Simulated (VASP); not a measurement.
# MnSi (P2_13) in VASP: relaxation of the atoms with PBE

Aim: the relaxation of the atoms of MnSi with PBE.

Program: VASP 6.6.1. These are calculated values, not measurements. Logs are shortened: lines on timing, memory, paths and dates and some standing lists are left out, and cuts for length are marked.

## (1) The cell of the first run

Symmetry: P2_13, No. 198, cubic system. The conventional cell has a = 4.557 Å, b = 4.557 Å, c = 4.557 Å, α = 90.00°, β = 90.00°, γ = 90.00°. Mn (site symmetry 3) has 7 Si at 2.30 to 2.55 Å and 6 Mn at 2.79 Å within 3.0 Å. Within 3.0 Å of Si (site symmetry 3) lie 7 Mn at 2.30 to 2.55 Å and 6 Si at 2.82 Å.

## (2) Relaxation of the atoms, PBE (11.83 Å³/atom)

File INCAR:

```
PREC = Accurate ; ENCUT = 520
EDIFF = 1E-6 ; ISMEAR = 0
SIGMA = 0.05 ; LREAL = False
LASPH = True ; NELM = 60
ALGO = Fast ; ISIF = 2
LWAVE = False ; LCHARG = False
GGA = PE ; IBRION = 2
NSW = 60 ; EDIFFG = -0.01
```

File KPOINTS:

```
regular mesh
0
Gamma
  8 8 8
```

File POSCAR:

```
MnSi
1.0
    4.5565203520      0.0000000000      0.0000000000
    0.0000000000      4.5565203520      0.0000000000
    0.0000000000      0.0000000000      4.5565203520
Mn Si
4 4
Direct
    0.1365363635      0.1365363635      0.1365363635
    0.3634636365      0.8634636365      0.6365363635
    0.6365363635      0.3634636365      0.8634636365
    0.8634636365      0.6365363635      0.3634636365
    0.8454164726      0.8454164726      0.8454164726
    0.6545835274      0.1545835274      0.3454164726
    0.3454164726      0.6545835274      0.1545835274
    0.1545835274      0.3454164726      0.6545835274
```

Potentials or basis: VASP PAW PBE potentials, release 64 (Mn_pv, Si).

Run with:

```
$ cat potpaw_PBE.64/Mn_pv/POTCAR potpaw_PBE.64/Si/POTCAR > POTCAR
$ mpirun -np 1 vasp_std > vasp.out
```

OUTCAR:

```text
PREC = Accurate
   ENCUT = 520
   EDIFF = 1E-6
   ISMEAR = 0
   LREAL = False
   LASPH = True
   NELM = 60
   ISIF = 2
   GGA = PE
   IBRION = 2
   NSW = 60
   EDIFFG = -0.01

 ion  position               nearest neighbor table
   1  0.137  0.137  0.137-   5 2.30   6 2.39   7 2.39   8 2.39   6 2.55   7 2.55   8 2.55   3 2.79
                             4 2.79   2 2.79   2 2.79   4 2.79   3 2.79
   2  0.363  0.863  0.637-   6 2.30   5 2.39   7 2.39   8 2.39   8 2.55   5 2.55   7 2.55   1 2.79
                             1 2.79   3 2.79   3 2.79   4 2.79   4 2.79
   3  0.637  0.363  0.863-   7 2.30   6 2.39   5 2.39   8 2.39   8 2.55   5 2.55   6 2.55   1 2.79
                             4 2.79   2 2.79   2 2.79   4 2.79   1 2.79
   4  0.863  0.637  0.363-   8 2.30   6 2.39   7 2.39   5 2.39   6 2.55   7 2.55   5 2.55   1 2.79
                             3 2.79   2 2.79   1 2.79   2 2.79   3 2.79
   5  0.845  0.845  0.845-   1 2.30   2 2.39   3 2.39   4 2.39   2 2.55   3 2.55   4 2.55   6 2.82
                             7 2.82   8 2.82   6 2.82   8 2.82   7 2.82
   6  0.655  0.155  0.345-   2 2.30   1 2.39   3 2.39   4 2.39   4 2.55   1 2.55   3 2.55   8 2.82
                             5 2.82   5 2.82   7 2.82   7 2.82   8 2.82
   7  0.345  0.655  0.155-   3 2.30   2 2.39   1 2.39   4 2.39   4 2.55   1 2.55   2 2.55   8 2.82
                             5 2.82   8 2.82   6 2.82   6 2.82   5 2.82
   8  0.155  0.345  0.655-   4 2.30   2 2.39   3 2.39   1 2.39   2 2.55   3 2.55   1 2.55   7 2.82
                             5 2.82   7 2.82   5 2.82   6 2.82   6 2.82

  LATTYP: Found a simple cubic cell.
 ALAT       =     4.5565203520

  Lattice vectors:

 A1 = (   4.5565203520,   0.0000000000,   0.0000000000)
 A2 = (   0.0000000000,   4.5565203520,   0.0000000000)
 A3 = (   0.0000000000,   0.0000000000,   4.5565203520)

Analysis of symmetry for initial positions (statically):
=====================================================================
 Subroutine PRICEL returns:
 Original cell was already a primitive cell.

 Routine SETGRP: Setting up the symmetry group for a
 simple cubic supercell.

 Subroutine GETGRP returns: Found 12 space group operations
 (whereof  3 operations were pure point group operations)
 out of a pool of 48 trial point group operations.

The static configuration has the point symmetry C_3 .
 The point group associated with its full space group is T   .

Analysis of symmetry for dynamics (positions and initial velocities):
=====================================================================
 Subroutine PRICEL returns:
 Original cell was already a primitive cell.

 Routine SETGRP: Setting up the symmetry group for a
 simple cubic supercell.

 Subroutine GETGRP returns: Found 12 space group operations
 (whereof  3 operations were pure point group operations)
 out of a pool of 48 trial point group operations.

The dynamic configuration has the point symmetry C_3 .
 The point group associated with its full space group is T   .

 Subroutine INISYM returns: Found 12 space group operations
 (whereof  3 operations are pure point group operations),
 and found     1 'primitive' translations

----------------------------------------------------------------------------------------

                                     Primitive cell

  volume of cell :      94.6019

  direct lattice vectors                    reciprocal lattice vectors
     4.556520352  0.000000000  0.000000000     0.219465716  0.000000000  0.000000000
     0.000000000  4.556520352  0.000000000     0.000000000  0.219465716  0.000000000
     0.000000000  0.000000000  4.556520352     0.000000000  0.000000000  0.219465716

  length of vectors
     4.556520352  4.556520352  4.556520352     0.219465716  0.219465716  0.219465716

  position of ions in fractional coordinates (direct lattice)
     0.136536363  0.136536363  0.136536363
     0.363463637  0.863463637  0.636536363
     0.636536363  0.363463637  0.863463637
     0.863463637  0.636536363  0.363463637
     0.845416473  0.845416473  0.845416473
     0.654583527  0.154583527  0.345416473
     0.345416473  0.654583527  0.154583527
     0.154583527  0.345416473  0.654583527

  ion indices of the primitive-cell ions
   primitive index   ion index
                 1           1
                 2           2
                 3           3
                 4           4
                 5           5
                 6           6
                 7           7
                 8           8

----------------------------------------------------------------------------------------

 KPOINTS: regular mesh

Automatic generation of k-mesh.
 Grid dimensions read from file:
 generate k-points for:    8    8    8

 Generating k-lattice:

  Cartesian coordinates                     Fractional coordinates (reciprocal lattice)
     0.027433214  0.000000000  0.000000000     0.125000000  0.000000000  0.000000000
     0.000000000  0.027433214  0.000000000     0.000000000  0.125000000  0.000000000
     0.000000000  0.000000000  0.027433214     0.000000000  0.000000000  0.125000000

  Length of vectors
     0.027433214  0.027433214  0.027433214

  Shift w.r.t. Gamma in fractional coordinates (k-lattice)
     0.000000000  0.000000000  0.000000000

 Subroutine IBZKPT returns following result:
 ===========================================

 Found     45 irreducible k-points:

 Following reciprocal coordinates:
            Coordinates               Weight
  0.000000  0.000000  0.000000      1.000000
  0.125000  0.000000  0.000000      6.000000
  0.250000  0.000000  0.000000      6.000000
  0.375000  0.000000  0.000000      6.000000
  0.500000  0.000000  0.000000      3.000000
  0.125000  0.125000  0.000000     12.000000
[... 16 lines left out ...]
  0.250000  0.125000  0.125000     24.000000
  0.375000  0.125000  0.125000     24.000000
 [... further k-points ...]
   k-points           NKPTS =     45   k-points in BZ     NKDIM =     45   number of bands    NBANDS=     40
   number of dos      NEDOS =    301   number of ions     NIONS =      8
   total plane-waves  NPLWV =  46656
   dimension x,y,z NGX =    36 NGY =   36 NGZ =   36
   dimension x,y,z NGXF=    72 NGYF=   72 NGZF=   72
   ions per type =               4   4
   NGX,Y,Z   is equivalent  to a cutoff of  13.13, 13.13, 13.13 a.u.
   NGXF,Y,Z  is equivalent  to a cutoff of  26.27, 26.27, 26.27 a.u.
 SYSTEM =  unknown system
   PREC   = accura    normal or accurate (medium, high low for compatibility)
   ISTART =      0    job   : 0-new  1-cont  2-samecut
   ICHARG =      2    charge: 1-file 2-atom 10-const
   ISPIN  =      1    spin polarized calculation?
   LNONCOLLINEAR =      F non collinear calculations
   LSORBIT =      F    spin-orbit coupling
   LASPH  =      T    aspherical Exc in radial PAW
   ENCUT  =  520.0 eV  38.22 Ry    6.18 a.u.   8.47  8.47  8.47*2*pi/ulx,y,z
   NELM   =     60;   NELMIN=  2; NELMDL= -5     # of ELM steps
   EDIFF  = 0.1E-05   stopping-criterion for ELM
   LREAL  =      F    real-space projection
   EDIFFG = -.1E-01   stopping-criterion for IOM
   NSW    =     60    number of steps for IOM
   IBRION =      2    ionic relax: 0-MD 1-quasi-New 2-CG
   NFREE  =      1    steps in history (QN), initial steepest desc. (CG)
   ISIF   =      2    stress and relaxation
   ISYM   =      2    0-nonsym 1-usesym 2-fastsym
   POTIM  = 0.5000    time-step for ionic-motion
   TEBEG  =    0.0;   TEEND  =   0.0 temperature during run
   PSTRESS=    0.0 pullay stress
   NELECT =      68.0000    total number of electrons
   NUPDOWN=      -1.0000    fix difference up-down
   EMIN   =  10.00;   EMAX   =-10.00  energy-range for DOS
   EFERMI =   0.00;   METHOD = LEGACY
   ISMEAR =     0;   SIGMA  =   0.05  broadening in eV -4-tet -1-fermi 0-gaus
   EFERMI_NEDOS =   21; number of points for ismear=-14 and -15
   IALGO  =     68    algorithm
   IMIX   =      4    mixing-type and parameters
     AMIX     =   0.40;   BMIX     =  1.00
     AMIX_MAG =   1.60;   BMIX_MAG =  1.00
  volume/ion in A,a.u.               =      11.83        79.80
  Fermi-wavevector in a.u.,A,eV,Ry     =   1.466486  2.771256 29.260420  2.150580
  Thomas-Fermi vector in A             =   2.582217
   LORBIT       =      0    0 simple, 1 ext, 2 COOP (PROOUT), +10 PAW based schemes
   GGA     = PE    functional components
   LHFCALC =     F    Hartree Fock is set to
   AEXX    =    0.0000 exact exchange contribution
   IVDW    =     0    specifies the selected vdW correction
   LEPSILON=     F    determine dielectric tensor
   LRPA    =     F    only Hartree local field effects (RPA)
 conjugate gradient relaxation of ions
 non-spin polarized calculation
 RMM-DIIS sequential band-by-band and
 Gauss-broadening in eV      SIGMA  =   0.05
  energy-cutoff  :      520.00
  volume of cell :       94.60
 maximum number of plane-waves:      2564
 NGX is ok and might be reduce to    36
   NGX = 17   NGY = 17   NGZ = 17

--------------------------------------- Ionic step        1  -------------------------------------------

 number of electron      68.0000038 magnetization

 Free energy of the ion-electron system (eV)
  ---------------------------------------------------
  ext. energy  EPLUGINS =         0.00000000
  ---------------------------------------------------
  free energy    TOTEN  =       -61.11190062 eV

  energy without entropy =      -61.09896990  energy(sigma->0) =      -61.10543526

------------------------ aborting loop because EDIFF is reached ----------------------------------------

  FORCE on cell =-STRESS in cart. coord.  units (eV):
  Direction    XX          YY          ZZ          XY          YZ          ZX
  --------------------------------------------------------------------------------------
  -------------------------------------------------------------------------------------
  Total       -4.7096388     -4.7096388     -4.7096388      0.0000000     -0.0000000      0.0000000
  in kB      -79.7624050    -79.7624050    -79.7624050      0.0000000     -0.0000000      0.0000000
  external PRESSURE =     -79.7624050 kB  Pullay stress =       0.0000000 kB
[... 69 lines left out ...]
  energy  without entropy=      -61.0994879190  energy(sigma->0) =      -61.10595051

--------------------------------------- Ionic step        3  -------------------------------------------

 number of electron      68.0000018 magnetization

 Free energy of the ion-electron system (eV)
  ---------------------------------------------------
  ext. energy  EPLUGINS =         0.00000000
  ---------------------------------------------------
  free energy    TOTEN  =       -61.11248648 eV

  energy without entropy =      -61.09956397  energy(sigma->0) =      -61.10602523

 E-fermi :  10.6894     XC(G=0): -12.6968

 val. band max:       10.6892781459   @ k =   0.2500   0.0000   0.0000
 cond. band min:      10.7035163568   @ k =  -0.1250   0.3750   0.0000
 fundamental gap:      0.0142382109
 Fermi energy:        10.6893921291

 k-point     1 :       0.0000    0.0000    0.0000
  band No.  band energies     occupation
      1     -37.0755      2.00000
      2     -37.0755      2.00000
      3     -37.0755      2.00000
      4     -37.0334      2.00000
      5     -37.0334      2.00000
      6     -37.0334      2.00000
[... 1021 lines left out ...]
     39      12.6416      0.00000
     40      13.1411      0.00000

 [... further k-points ...]

------------------------ aborting loop because EDIFF is reached ----------------------------------------

  FORCE on cell =-STRESS in cart. coord.  units (eV):
  Direction    XX          YY          ZZ          XY          YZ          ZX
  --------------------------------------------------------------------------------------
  -------------------------------------------------------------------------------------
  Total       -4.6512295     -4.6512295     -4.6512295     -0.0000000     -0.0000000      0.0000000
  in kB      -78.7731851    -78.7731851    -78.7731851     -0.0000000     -0.0000000      0.0000000
  external PRESSURE =     -78.7731851 kB  Pullay stress =       0.0000000 kB
[... 23 lines left out ...]
  FREE ENERGIE OF THE ION-ELECTRON SYSTEM (eV)
  ---------------------------------------------------
  free  energy   TOTEN  =       -61.1124864812 eV

  energy  without entropy=      -61.0995639720  energy(sigma->0) =      -61.10602523

 reached required accuracy - stopping structural energy minimisation
```

Run time: 8.7 min. Hardware: 1 thread of Oxide Virtual Turin-like, shared host; peak memory 0.25 GiB.

Results:

```yaml
Free_energy: -61.1125 eV
Energy_gained_by_relaxing: 0.1 meV/atom
Ionic_steps: 3
Pressure_after_relaxing: -7.9 GPa
Largest_force_after_relaxing: 0.007 eV/Å
Band_gap_on_the_k_mesh: zero (bands 34 and 35 overlap by 0.46 eV)
```

Forces in eV/Å, atoms in the order of the input:
```
Mn   0.002  0.002  0.002
Mn  -0.002 -0.002  0.002
Mn   0.002 -0.002 -0.002
Mn  -0.002  0.002 -0.002
Si  -0.004 -0.004 -0.004
Si   0.004  0.004 -0.004
Si  -0.004  0.004  0.004
Si   0.004 -0.004  0.004
```

The path:
```tsv
step	energy change (eV)	largest force (eV/Å)	pressure (GPa)
1	0.0000	0.0601	-7.98
2	-0.0005	0.0204	-7.92
3	-0.0006	0.0072	-7.88
```

Final structure:
```cif
data_structure
_symmetry_space_group_name_H-M 'P 1'
_symmetry_Int_Tables_number 1
_cell_length_a 4.5565
_cell_length_b 4.5565
_cell_length_c 4.5565
_cell_angle_alpha 90.000
_cell_angle_beta 90.000
_cell_angle_gamma 90.000
_cell_volume 94.60
loop_
_atom_site_label
_atom_site_type_symbol
_atom_site_fract_x
_atom_site_fract_y
_atom_site_fract_z
_atom_site_occupancy
Mn1 Mn 0.13596 0.13596 0.13596 1
Mn2 Mn 0.36404 0.86404 0.63596 1
Mn3 Mn 0.63596 0.36404 0.86404 1
Mn4 Mn 0.86404 0.63596 0.36404 1
Si1 Si 0.84526 0.84526 0.84526 1
Si2 Si 0.65474 0.15474 0.34526 1
Si3 Si 0.34526 0.65474 0.15474 1
Si4 Si 0.15474 0.34526 0.65474 1
```

Caveat: the run has no spin polarisation.
